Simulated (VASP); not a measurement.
# MgS (Fm-3m) in VASP: relaxation of cell and atoms with PBE

Aim: the relaxation of cell and atoms of MgS with PBE.

Everything below comes from runs of VASP 6.6.1. Logs are shortened: lines on timing, memory, paths and dates and some standing lists are left out, and cuts for length are marked.

**1. The cell of the first run**

It takes space group Fm-3m (No. 225, cubic). Conventional cell: a = 5.209 Å, b = 5.209 Å, c = 5.209 Å, α = 90.00°, β = 90.00°, γ = 90.00°. Mg (site symmetry m-3m) has 6 S at 2.60 Å within 3.4 Å. Within 3.4 Å of S (site symmetry m-3m) lie 6 Mg at 2.60 Å.

**2. Relaxation of cell and atoms, PBE**

The input, INCAR:

```
SYSTEM = MgS
ALGO = Normal ; EDIFF = 1E-7
EDIFFG = -0.002 ; ENCUT = 600
GGA = PE ; GGA_COMPAT = .FALSE.
IBRION = 2 ; ISIF = 3
ISMEAR = 0 ; LASPH = .TRUE.
LCHARG = .FALSE. ; LREAL = .FALSE.
LWAVE = .FALSE. ; NELM = 120
NELMIN = 4 ; NSW = 100
PREC = Accurate ; SIGMA = 0.02
```

The input, KPOINTS:

```
k-points
0
G
  8 8 8
  0 0 0
```

The input, POSCAR:

```
MgS
1.0
    0.0000000000      2.6043975600      2.6043975600
    2.6043975600      0.0000000000      2.6043975600
    2.6043975600      2.6043975600      0.0000000000
Mg S
1 1
Direct
    0.0000000000      0.0000000000      0.0000000000
    0.5000000000      0.5000000000      0.5000000000
```

Potentials or basis: VASP PAW PBE potentials, release 64 (Mg, S).

Started as:

```console
$ cat potpaw_PBE.64/Mg/POTCAR potpaw_PBE.64/S/POTCAR > POTCAR
$ mpirun -np 1 vasp_std > vasp.out
```

OUTCAR:

```text
SYSTEM = MgS
   EDIFF = 1E-7
   EDIFFG = -0.002
   ENCUT = 600
   GGA = PE
   IBRION = 2
   ISIF = 3
   ISMEAR = 0
   LASPH = .TRUE.
   LREAL = .FALSE.
   NELM = 120
   NELMIN = 4
   NSW = 100
   PREC = Accurate

 ion  position               nearest neighbor table
   1  0.000  0.000  0.000-   2 2.60   2 2.60   2 2.60   2 2.60   2 2.60   2 2.60
   2  0.500  0.500  0.500-   1 2.60   1 2.60   1 2.60   1 2.60   1 2.60   1 2.60

  LATTYP: Found a face centered cubic cell.
 ALAT       =     5.2087951200

  Lattice vectors:

 A1 = (   0.0000000000,   2.6043975600,   2.6043975600)
 A2 = (   2.6043975600,   0.0000000000,   2.6043975600)
 A3 = (   2.6043975600,   2.6043975600,   0.0000000000)

Analysis of symmetry for initial positions (statically):
=====================================================================
 Subroutine PRICEL returns:
 Original cell was already a primitive cell.

 Routine SETGRP: Setting up the symmetry group for a
 face centered cubic supercell.

 Subroutine GETGRP returns: Found 48 space group operations
 (whereof 48 operations were pure point group operations)
 out of a pool of 48 trial point group operations.

The static configuration has the point symmetry O_h .

Analysis of symmetry for dynamics (positions and initial velocities):
=====================================================================
 Subroutine PRICEL returns:
 Original cell was already a primitive cell.

 Routine SETGRP: Setting up the symmetry group for a
 face centered cubic supercell.

 Subroutine GETGRP returns: Found 48 space group operations
 (whereof 48 operations were pure point group operations)
 out of a pool of 48 trial point group operations.

The dynamic configuration has the point symmetry O_h .

 Subroutine INISYM returns: Found 48 space group operations
 (whereof 48 operations are pure point group operations),
 and found     1 'primitive' translations

----------------------------------------------------------------------------------------

                                     Primitive cell

  volume of cell :      35.3307

  direct lattice vectors                    reciprocal lattice vectors
     0.000000000  2.604397560  2.604397560    -0.191982978  0.191982978  0.191982978
     2.604397560  0.000000000  2.604397560     0.191982978 -0.191982978  0.191982978
     2.604397560  2.604397560  0.000000000     0.191982978  0.191982978 -0.191982978

  length of vectors
     3.683174351  3.683174351  3.683174351     0.332524272  0.332524272  0.332524272

  position of ions in fractional coordinates (direct lattice)
     0.000000000  0.000000000  0.000000000
     0.500000000  0.500000000  0.500000000

  ion indices of the primitive-cell ions
   primitive index   ion index
                 1           1
                 2           2

----------------------------------------------------------------------------------------

 KPOINTS: k-points

Automatic generation of k-mesh.
 Grid dimensions read from file:
 generate k-points for:    8    8    8

 Generating k-lattice:

  Cartesian coordinates                     Fractional coordinates (reciprocal lattice)
    -0.023997872  0.023997872  0.023997872     0.125000000  0.000000000  0.000000000
     0.023997872 -0.023997872  0.023997872     0.000000000  0.125000000  0.000000000
     0.023997872  0.023997872 -0.023997872     0.000000000  0.000000000  0.125000000

  Length of vectors
     0.041565534  0.041565534  0.041565534

  Shift w.r.t. Gamma in fractional coordinates (k-lattice)
     0.000000000  0.000000000  0.000000000

 Subroutine IBZKPT returns following result:
 ===========================================

 Found     29 irreducible k-points:

 Following reciprocal coordinates:
            Coordinates               Weight
  0.000000  0.000000  0.000000      1.000000
  0.125000  0.000000  0.000000      8.000000
  0.250000  0.000000  0.000000      8.000000
  0.375000  0.000000  0.000000      8.000000
  0.500000  0.000000  0.000000      4.000000
  0.125000  0.125000  0.000000      6.000000
[... 16 lines left out ...]
  0.500000  0.250000  0.125000     48.000000
 -0.375000  0.250000  0.125000     24.000000
 [... further k-points ...]
   k-points           NKPTS =     29   k-points in BZ     NKDIM =     29   number of bands    NBANDS=      8
   number of dos      NEDOS =    301   number of ions     NIONS =      2
   total plane-waves  NPLWV =  27000
   dimension x,y,z NGX =    30 NGY =   30 NGZ =   30
   dimension x,y,z NGXF=    60 NGYF=   60 NGZF=   60
   ions per type =               1   1
   NGX,Y,Z   is equivalent  to a cutoff of  13.54, 13.54, 13.54 a.u.
   NGXF,Y,Z  is equivalent  to a cutoff of  27.08, 27.08, 27.08 a.u.
 SYSTEM =  MgS
   PREC   = accura    normal or accurate (medium, high low for compatibility)
   ISTART =      0    job   : 0-new  1-cont  2-samecut
   ICHARG =      2    charge: 1-file 2-atom 10-const
   ISPIN  =      1    spin polarized calculation?
   LNONCOLLINEAR =      F non collinear calculations
   LSORBIT =      F    spin-orbit coupling
   LASPH  =      T    aspherical Exc in radial PAW
   ENCUT  =  600.0 eV  44.10 Ry    6.64 a.u.   7.36  7.36  7.36*2*pi/ulx,y,z
   NELM   =    120;   NELMIN=  4; NELMDL= -5     # of ELM steps
   EDIFF  = 0.1E-06   stopping-criterion for ELM
   LREAL  =      F    real-space projection
   EDIFFG = -.2E-02   stopping-criterion for IOM
   NSW    =    100    number of steps for IOM
   IBRION =      2    ionic relax: 0-MD 1-quasi-New 2-CG
   NFREE  =      1    steps in history (QN), initial steepest desc. (CG)
   ISIF   =      3    stress and relaxation
   ISYM   =      2    0-nonsym 1-usesym 2-fastsym
   POTIM  = 0.5000    time-step for ionic-motion
   TEBEG  =    0.0;   TEEND  =   0.0 temperature during run
   PSTRESS=    0.0 pullay stress
   NELECT =       8.0000    total number of electrons
   NUPDOWN=      -1.0000    fix difference up-down
   EMIN   =  10.00;   EMAX   =-10.00  energy-range for DOS
   EFERMI =   0.00;   METHOD = LEGACY
   ISMEAR =     0;   SIGMA  =   0.02  broadening in eV -4-tet -1-fermi 0-gaus
   EFERMI_NEDOS =   21; number of points for ismear=-14 and -15
   IALGO  =     38    algorithm
   IMIX   =      4    mixing-type and parameters
     AMIX     =   0.40;   BMIX     =  1.00
     AMIX_MAG =   1.60;   BMIX_MAG =  1.00
  volume/ion in A,a.u.               =      17.67       119.21
  Fermi-wavevector in a.u.,A,eV,Ry     =   0.997825  1.885615 13.546695  0.995654
  Thomas-Fermi vector in A             =   2.130007
   LORBIT       =      0    0 simple, 1 ext, 2 COOP (PROOUT), +10 PAW based schemes
   GGA     = PE    functional components
   LHFCALC =     F    Hartree Fock is set to
   AEXX    =    0.0000 exact exchange contribution
   IVDW    =     0    specifies the selected vdW correction
   LEPSILON=     F    determine dielectric tensor
   LRPA    =     F    only Hartree local field effects (RPA)
 conjugate gradient relaxation of ions
 non-spin polarized calculation
 Gauss-broadening in eV      SIGMA  =   0.02
  energy-cutoff  :      600.00
  volume of cell :       35.33
 maximum number of plane-waves:      1243
 NGX is ok and might be reduce to    30

--------------------------------------- Ionic step        1  -------------------------------------------

 number of electron       7.9999999 magnetization

 Free energy of the ion-electron system (eV)
  ---------------------------------------------------
  ext. energy  EPLUGINS =         0.00000000
  ---------------------------------------------------
  free energy    TOTEN  =        -8.50277155 eV

  energy without entropy =       -8.50277155  energy(sigma->0) =       -8.50277155

------------------------ aborting loop because EDIFF is reached ----------------------------------------

  FORCE on cell =-STRESS in cart. coord.  units (eV):
  Direction    XX          YY          ZZ          XY          YZ          ZX
  --------------------------------------------------------------------------------------
  -------------------------------------------------------------------------------------
  Total        0.1418723      0.1418723      0.1418723      0.0000000      0.0000000      0.0000000
  in kB        6.4336348      6.4336348      6.4336348      0.0000000      0.0000000      0.0000000
  external PRESSURE =       6.4336348 kB  Pullay stress =       0.0000000 kB

 VOLUME and BASIS-vectors are now :
 -----------------------------------------------------------------------------
  energy-cutoff  :      600.00
  volume of cell :       35.33
      direct lattice vectors                 reciprocal lattice vectors
     0.000000000  2.604397560  2.604397560    -0.191982978  0.191982978  0.191982978
     2.604397560  0.000000000  2.604397560     0.191982978 -0.191982978  0.191982978
     2.604397560  2.604397560  0.000000000     0.191982978  0.191982978 -0.191982978
[... 37 lines left out ...]
 POSITION                                       TOTAL-FORCE (eV/Angst)
 -----------------------------------------------------------------------------------
      0.00000      2.61331      2.61331         0.000000     -0.000000     -0.000000
      2.61331      2.61331      2.61331        -0.000000      0.000000      0.000000
 -----------------------------------------------------------------------------------
    total drift:                               -0.000000     -0.000000      0.000000

  FREE ENERGIE OF THE ION-ELECTRON SYSTEM (eV)
  ---------------------------------------------------
  free  energy   TOTEN  =        -8.5033320417 eV

  energy  without entropy=       -8.5033320417  energy(sigma->0) =       -8.50333204

--------------------------------------- Ionic step        3  -------------------------------------------

 number of electron       7.9999999 magnetization

 Free energy of the ion-electron system (eV)
  ---------------------------------------------------
  ext. energy  EPLUGINS =         0.00000000
  ---------------------------------------------------
  free energy    TOTEN  =        -8.50336067 eV

  energy without entropy =       -8.50336067  energy(sigma->0) =       -8.50336067

 E-fermi :   3.7264     XC(G=0):  -9.6406

 val. band max:        3.6225632757   @ k =   0.0000   0.0000   0.0000
 cond. band min:       6.3729184099   @ k =   0.5000   0.5000   0.0000
 fundamental gap:      2.7503551342
 Fermi energy:         3.7264478593

 k-point     1 :       0.0000    0.0000    0.0000
  band No.  band energies     occupation
      1      -8.9788      2.00000
      2       3.6226      2.00000
      3       3.6226      2.00000
      4       3.6226      2.00000
      5       7.2424      0.00000
      6      11.5840      0.00000
      7      11.5840      0.00000
      8      11.5840      0.00000

 k-point     2 :       0.1250    0.0000    0.0000
  band No.  band energies     occupation
      1      -8.8306      2.00000
      2       2.5825      2.00000
      3       3.5241      2.00000
      4       3.5241      2.00000
      5       8.0490      0.00000
      6      11.2570      0.00000
      7      11.8257      0.00000
      8      11.8257      0.00000
[... 221 lines left out ...]
 k-point    23 :       0.5000    0.2500    0.1250
  band No.  band energies     occupation
      1      -7.7072      2.00000
      2      -0.2399      2.00000
      3       1.6645      2.00000
      4       2.6539      2.00000
      5       9.2090      0.00000
      6       9.9908      0.00000
      7      11.4090      0.00000
      8      12.5644      0.00000

 k-point    24 :      -0.3750    0.2500    0.1250
  band No.  band energies     occupation
      1      -7.5118      2.00000
      2      -0.6235      2.00000
      3       1.5226      2.00000
      4       2.4949      2.00000
      5       9.1646      0.00000
      6       9.7080      0.00000
      7      12.0032      0.00000
      8      12.9861      0.00000

 [... further k-points ...]
[... 5 lines left out ...]
  --------------------------------------------------------------------------------------
  -------------------------------------------------------------------------------------
  Total        0.0007313      0.0007313      0.0007313      0.0000000      0.0000000      0.0000000
  in kB        0.0328868      0.0328868      0.0328868      0.0000000      0.0000000      0.0000000
  external PRESSURE =       0.0328868 kB  Pullay stress =       0.0000000 kB

 VOLUME and BASIS-vectors are now :
 -----------------------------------------------------------------------------
  energy-cutoff  :      600.00
  volume of cell :       35.63
      direct lattice vectors                 reciprocal lattice vectors
     0.000000000  2.611688139  2.611688139    -0.191447054  0.191447054  0.191447054
     2.611688139  0.000000000  2.611688139     0.191447054 -0.191447054  0.191447054
     2.611688139  2.611688139  0.000000000     0.191447054  0.191447054 -0.191447054

 POSITION                                       TOTAL-FORCE (eV/Angst)
 -----------------------------------------------------------------------------------
      0.00000      0.00000      0.00000        -0.000000      0.000000     -0.000000
      2.61169      2.61169      2.61169         0.000000     -0.000000      0.000000
 -----------------------------------------------------------------------------------
    total drift:                               -0.000000     -0.000000      0.000000

  FREE ENERGIE OF THE ION-ELECTRON SYSTEM (eV)
  ---------------------------------------------------
  free  energy   TOTEN  =        -8.5033606652 eV

  energy  without entropy=       -8.5033606652  energy(sigma->0) =       -8.50336067

 reached required accuracy - stopping structural energy minimisation
```

It took 15 s on 1 thread of Intel Xeon 8481C, shared host; peak memory 0.17 GiB.

Results:

```
Free energy                           : -8.5034 eV
Relaxed volume                        : 17.81 Å³/atom
Relaxed cell                          : a = 3.693 Å, b = 3.693 Å, c = 3.693 Å, α = 60.00°, β = 60.00°, γ = 60.00°
Space group after relaxing (to 0.1 Å) : Fm-3m (No. 225)
Energy gained by relaxing             : 0.3 meV/atom
Ionic steps                           : 3
Pressure after relaxing               : 0.0 GPa
Band gap on the k mesh                : 2.75 eV (least direct gap 3.62 eV)
```

Step by step:
| step | energy change (eV) | largest force (eV/Å) | pressure (GPa) | volume (Å³) |
| --- | --- | --- | --- | --- |
| 1 | 0.0000 | 0.0000 | 0.64 | 35.33 |
| 2 | -0.0006 | 0.0000 | -0.14 | 35.69 |
| 3 | -0.0006 | 0.0000 | 0.00 | 35.63 |

Final structure:
```
Mg S
1.0
     0.00000    2.61169    2.61169
     2.61169    0.00000    2.61169
     2.61169    2.61169    0.00000
Mg S
1 1
Direct
  0.00000 0.00000 0.00000
  0.50000 0.50000 0.50000
```

A k mesh can miss the band edges.
